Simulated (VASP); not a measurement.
# AlN (F-43m) in VASP: further runs

AlN is run at these levels: LDA; tasks: elastic constants.

Everything below comes from runs of VASP 6.6.1. Logs are shortened: lines on timing, memory, paths and dates and some standing lists are left out, and cuts for length are marked.

### 1 The cell of the first run

It takes space group F-43m (No. 216, cubic). Conventional cell: a = 4.297 Å, b = 4.297 Å, c = 4.297 Å, α = 90.00°, β = 90.00°, γ = 90.00°. Al (site symmetry -43m) has 4 N at 1.86 Å within 2.5 Å. N (site symmetry -43m) has 4 Al at 1.86 Å within 2.5 Å.

### 2 Elastic constants, LDA

INCAR

```
SYSTEM = AlN
PREC = Accurate
ENCUT = 600
EDIFF = 1E-8
ISMEAR = 0
SIGMA = 0.01
LREAL = .False.
LASPH = .True.
NELM = 80
ALGO = Normal
ISIF = 3
LWAVE = .False.
LCHARG = .False.
GGA = CA
IBRION = 6
NFREE = 2
POTIM = 0.015
NSW = 1
```

KPOINTS

```
Automatic mesh
0
Gamma
  10 10 10
  0 0 0
```

POSCAR

```
AlN
1.0
    0.0000000000      2.1485821570      2.1485821570
    2.1485821570      0.0000000000      2.1485821570
    2.1485821570      2.1485821570      0.0000000000
Al N
1 1
Direct
    0.0000000000      0.0000000000      0.0000000000
    0.2500000000      0.2500000000      0.2500000000
```

Potentials or basis: VASP PAW LDA potentials, release 64 (Al, N).

On the command line:

```
$ cat potpaw_LDA.64/Al/POTCAR potpaw_LDA.64/N/POTCAR > POTCAR
$ mpirun -np 1 vasp_std > vasp.out
```

OUTCAR:

```text
SYSTEM = AlN
   PREC = Accurate
   ENCUT = 600
   EDIFF = 1E-8
   ISMEAR = 0
   LREAL = .False.
   LASPH = .True.
   NELM = 80
   ISIF = 3
   GGA = CA
   IBRION = 6
   NFREE = 2
   POTIM = 0.015
   NSW = 1

 ion  position               nearest neighbor table
   1  0.000  0.000  0.000-   2 1.86   2 1.86   2 1.86   2 1.86
   2  0.250  0.250  0.250-   1 1.86   1 1.86   1 1.86   1 1.86

  LATTYP: Found a face centered cubic cell.
 ALAT       =     4.2971643140

  Lattice vectors:

 A1 = (   0.0000000000,   2.1485821570,   2.1485821570)
 A2 = (   2.1485821570,   0.0000000000,   2.1485821570)
 A3 = (   2.1485821570,   2.1485821570,   0.0000000000)

Analysis of symmetry for initial positions (statically):
=====================================================================
 Subroutine PRICEL returns:
 Original cell was already a primitive cell.

 Routine SETGRP: Setting up the symmetry group for a
 face centered cubic supercell.

 Subroutine GETGRP returns: Found 24 space group operations
 (whereof 24 operations were pure point group operations)
 out of a pool of 48 trial point group operations.

The static configuration has the point symmetry T_d .

Analysis of symmetry for dynamics (positions and initial velocities):
=====================================================================
 Subroutine PRICEL returns:
 Original cell was already a primitive cell.

 Routine SETGRP: Setting up the symmetry group for a
 face centered cubic supercell.

 Subroutine GETGRP returns: Found 24 space group operations
 (whereof 24 operations were pure point group operations)
 out of a pool of 48 trial point group operations.

The dynamic configuration has the point symmetry T_d .

 Subroutine INISYM returns: Found 24 space group operations
 (whereof 24 operations are pure point group operations),
 and found     1 'primitive' translations

[... 343 lines left out ...]
  band No.  band energies     occupation
      1      -8.9339      2.00000
      2       6.1408      2.00000
      3       6.1814      2.00000
      4       6.2212      2.00000
      5      10.8597      0.00000
      6      18.9982      0.00000
      7      19.0030      0.00000
      8      19.0070      0.00000
[... 243 lines left out ...]
 k-point    24 :       0.4000    0.3000    0.0000
  band No.  band energies     occupation
      1      -6.7280      2.00000
      2       1.9070      2.00000
      3       4.4169      2.00000
      4       4.7224      2.00000
      5      11.1060      0.00000
      6      15.8420      0.00000
      7      18.8752      0.00000
      8      21.0974      0.00000

 [... further k-points ...]
[... 5 lines left out ...]
  --------------------------------------------------------------------------------------
  -------------------------------------------------------------------------------------
  Total        0.9493279      0.9560858      0.9560858      0.0000000      0.1727556      0.0000000
  in kB       76.6727355     77.2185384     77.2185384      0.0000000     13.9526504      0.0000000
  external PRESSURE =      77.0366041 kB  Pullay stress =       0.0000000 kB
[... 17 lines left out ...]
  FREE ENERGIE OF THE ION-ELECTRON SYSTEM (eV)
  ---------------------------------------------------
  free  energy   TOTEN  =       -16.3576197625 eV

  energy  without entropy=      -16.3576197625  energy(sigma->0) =      -16.35761976

 INTERNAL STRAIN TENSORS FROM STRAINED CELLS
 ============================================

 INTERNAL STRAIN TENSOR FOR ION    1 for displacements in x,y,z  (eV/Angst):
          X           Y           Z          XY          YZ          ZX
  --------------------------------------------------------------------------------
  x    -0.00000    -0.00000    -0.00000     0.00000    11.53008     0.00000
  y     0.00000    -0.00000    -0.00000     0.00000     0.00000    11.52957
  z     0.00000    -0.00000    -0.00000    11.52916     0.00000     0.00000

 INTERNAL STRAIN TENSORS FROM DISPLACED ATOMS
 ============================================

 INTERNAL STRAIN TENSOR FOR ION    1 for displacements in x,y,z  (eV/Angst):
          X           Y           Z          XY          YZ          ZX
  --------------------------------------------------------------------------------
  x    -0.00000     0.00000     0.00000     0.00000    11.53167     0.00000
  y     0.00000    -0.00000     0.00000     0.00000     0.00000    11.53167
  z     0.00000     0.00000    -0.00000    11.53167     0.00000     0.00000

 INTERNAL STRAIN TENSOR FOR ION    2 for displacements in x,y,z  (eV/Angst):
          X           Y           Z          XY          YZ          ZX
  --------------------------------------------------------------------------------
  x     0.00000     0.00000     0.00000     0.00000   -11.51609     0.00000
  y     0.00000     0.00000     0.00000     0.00000     0.00000   -11.51609
  z     0.00000     0.00000     0.00000   -11.51609     0.00000     0.00000

 Eigenvectors and eigenvalues of the dynamical matrix
 ----------------------------------------------------

   1 f  =   21.017581 THz   132.057358 2PiTHz  701.071048 cm-1    86.921693 meV
             X         Y         Z           dx          dy          dz
      0.000000  0.000000  0.000000     0.000000    0.528147   -0.250486
      1.074291  1.074291  1.074291     0.000000   -0.733096    0.347688
[... 21 lines left out ...]
   6 f/i=    0.000997 THz     0.006263 2PiTHz    0.033250 cm-1     0.004122 meV
             X         Y         Z           dx          dy          dz
      0.000000  0.000000  0.000000     0.000000   -0.262339    0.767786
      1.074291  1.074291  1.074291     0.000000   -0.188998    0.553139

--------------------------------------------------------------------------------------------------------

 ELASTIC MODULI CONTR FROM IONIC RELAXATION (kBar)
 Direction    XX          YY          ZZ          XY          YZ          ZX
 --------------------------------------------------------------------------------
 XX          -0.0000     -0.0000     -0.0000      0.0000      0.0000      0.0000
 YY          -0.0000     -0.0000     -0.0000      0.0000      0.0000      0.0000
 ZZ          -0.0000     -0.0000     -0.0000      0.0000      0.0000      0.0000
 XY           0.0000      0.0000      0.0000   -643.7546      0.0000      0.0000
 YZ           0.0000      0.0000      0.0000      0.0000   -643.7546      0.0000
 ZX           0.0000      0.0000      0.0000      0.0000      0.0000   -643.7546
 --------------------------------------------------------------------------------

 TOTAL ELASTIC MODULI (kBar)
 Direction    XX          YY          ZZ          XY          YZ          ZX
 --------------------------------------------------------------------------------
 XX        3181.9593   1898.2591   1898.2591      0.0000     -0.0000     -0.0000
 YY        1898.2591   3181.9593   1898.2591      0.0000      0.0000     -0.0000
 ZZ        1898.2591   1898.2591   3181.9593     -0.0000      0.0000      0.0000
 XY           0.0000      0.0000     -0.0000   1938.0142      0.0000      0.0000
 YZ          -0.0000      0.0000      0.0000      0.0000   1938.0142      0.0000
 ZX          -0.0000     -0.0000      0.0000      0.0000      0.0000   1938.0142
 --------------------------------------------------------------------------------
```

Wall time 9.9 min (1 thread of Intel Xeon 8259CL, shared host); peak memory 0.2 GiB.

What came out:

* Elastic constants C11, C12, C44: 326, 197, 194 GPa
* Voigt bulk modulus: 240 GPa
* Highest phonon frequency at Γ, LO-TO splitting left out: 701 cm⁻¹

Phonon frequencies in cm⁻¹ (negative: imaginary):
```
              q point        frequencies
(0.000, 0.000, 0.000)  0 0 0 701 701 701
```

Elastic tensor in Voigt notation (GPa, in the Cartesian axes of the cell as first typed):
```
326 197 197   0   0   0
197 326 197   0   0   0
197 197 326   0   0   0
  0   0   0 194   0   0
  0   0   0   0 194   0
  0   0   0   0   0 194
```

Clamped-ion elastic tensor (GPa):
```
326 197 197   0   0   0
197 326 197   0   0   0
197 197 326   0   0   0
  0   0   0 258   0   0
  0   0   0   0 258   0
  0   0   0   0   0 258
```

Note on the elastic constants: the cell is under a pressure of 7.7 GPa, the mean of the first three numbers on OUTCAR's first "in kB" line. That line isn't among those quoted here. By convention, VASP's IBRION = 6 tables give the curvature of the energy in logarithmic strain, while the moduli and stability follow from the slopes of stress against strain. In a stressed cell the two differ by the pressure in the nine constants of the upper-left block (C11, C12, …, C33). So 7.7 GPa was added to those nine, and the others, such as C44, are unchanged. That makes C11 326 GPa in place of 318, and the Voigt bulk modulus 240 GPa in place of 233. The table in the OUTCAR excerpt is as VASP printed it.

Caveat: the cell is under stress, which shifts elastic constants.

### 3 Elastic constants, LDA

This run uses another cell than the first one, of 10.05 Å³/atom.

INCAR

```
SYSTEM = AlN
  PREC = Accurate
  ENCUT = 600
  EDIFF = 1E-8
  ISMEAR = 0
  SIGMA = 0.01
  LREAL = .False.
  LASPH = .True.
  NELM = 100
  ALGO = Normal
  ISIF = 3
  LWAVE = .False.
  LCHARG = .False.
  GGA = CA
  IBRION = 6
  NFREE = 2
  POTIM = 0.015
  NSW = 1
```

KPOINTS is that of step 2.

POSCAR

```
AlN
1.0
    0.0000000000      2.1578910847      2.1578910847
    2.1578910847      0.0000000000      2.1578910847
    2.1578910847      2.1578910847      0.0000000000
Al N
1 1
Direct
    0.0000000000      0.0000000000      0.0000000000
    0.2500000000      0.2500000000      0.2500000000
```

Potentials or basis: VASP PAW LDA potentials, release 64 (Al, N).

On the command line:

```
$ cat potpaw_LDA.64/Al/POTCAR potpaw_LDA.64/N/POTCAR > POTCAR
$ mpirun -np 1 vasp_std > vasp.out
```

Wall time 11 min (1 thread of Intel Xeon 8259CL, shared host); peak memory 0.21 GiB.

It converged, with:

```
Elastic constants C11, C12, C44                         : 316, 185, 192 GPa
Voigt bulk modulus                                      : 229 GPa
Highest phonon frequency at Γ, LO-TO splitting left out : 688 cm⁻¹
```

Phonon frequencies in cm⁻¹ (negative: imaginary):
```tsv
q point	frequencies
(0.000, 0.000, 0.000)	0 0 0 688 688 688
```

Elastic tensor in Voigt notation (GPa, in the Cartesian axes of the cell as first typed):
```
316 185 185   0   0   0
185 316 185   0   0   0
185 185 316   0   0   0
  0   0   0 192   0   0
  0   0   0   0 192   0
  0   0   0   0   0 192
```

Clamped-ion elastic tensor (GPa):
```
316 185 185   0   0   0
185 316 185   0   0   0
185 185 316   0   0   0
  0   0   0 249   0   0
  0   0   0   0 249   0
  0   0   0   0   0 249
```

Note on the elastic constants: here the cell is under a pressure of 4.6 GPa, so 4.6 GPa was added to the nine constants of the upper-left block (C11, C12, …, C33). That makes C11 316 GPa in place of 311, and the Voigt bulk modulus 229 GPa in place of 224.

Caveat: the cell is under stress, which shifts elastic constants.

### 4 Elastic constants, LDA

This run uses another cell than the first one, of 10.14 Å³/atom.

INCAR

```
SYSTEM = AlN
PREC = Accurate
ENCUT = 600
EDIFF = 1E-8
ISMEAR = 0
SIGMA = 0.01
LREAL = .FALSE.
LASPH = .TRUE.
NELM = 60
ALGO = Normal
ISIF = 3
LWAVE = .FALSE.
LCHARG = .FALSE.
GGA = CA
IBRION = 6
NFREE = 2
POTIM = 0.015
NSW = 1
```

KPOINTS

```
Automatic mesh
0
G
  10 10 10
  0 0 0
```

POSCAR

```
AlN
1.0
    0.0000000000      2.1643823136      2.1643823136
    2.1643823136      0.0000000000      2.1643823136
    2.1643823136      2.1643823136      0.0000000000
Al N
1 1
Direct
    0.0000000000      0.0000000000      0.0000000000
    0.2500000000      0.2500000000      0.2500000000
```

On the command line:

```
$ cat potpaw_LDA.64/Al/POTCAR potpaw_LDA.64/N/POTCAR > POTCAR
$ mpirun -np 1 vasp_std > vasp.out
```

It took 12 min on 1 thread of Intel Xeon 8259CL, shared host; peak memory 0.21 GiB.

Results (log left out):

```yaml
Elastic_constants_C11_C12_C44: 309, 177, 190 GPa
Voigt_bulk_modulus: 221 GPa
Highest_phonon_frequency_at_Γ_LO-TO_splitting_left_out: 679 cm⁻¹
```

Phonon frequencies in cm⁻¹ (negative: imaginary):
```
              q point        frequencies
(0.000, 0.000, 0.000)  0 0 0 679 679 679
```

Elastic tensor in Voigt notation (GPa, in the Cartesian axes of the cell as first typed):
```
309 177 177   0   0   0
177 309 177   0   0   0
177 177 309   0   0   0
  0   0   0 190   0   0
  0   0   0   0 190   0
  0   0   0   0   0 190
```

Clamped-ion elastic tensor (GPa):
```
309 177 177   0   0   0
177 309 177   0   0   0
177 177 309   0   0   0
  0   0   0 243   0   0
  0   0   0   0 243   0
  0   0   0   0   0 243
```

Note on the elastic constants: here the cell is under a pressure of 2.6 GPa, so 2.6 GPa was added to the nine constants of the upper-left block (C11, C12, …, C33). That makes C11 309 GPa in place of 306, and the Voigt bulk modulus 221 GPa in place of 218.

Caveat: the cell is under stress, which shifts elastic constants.
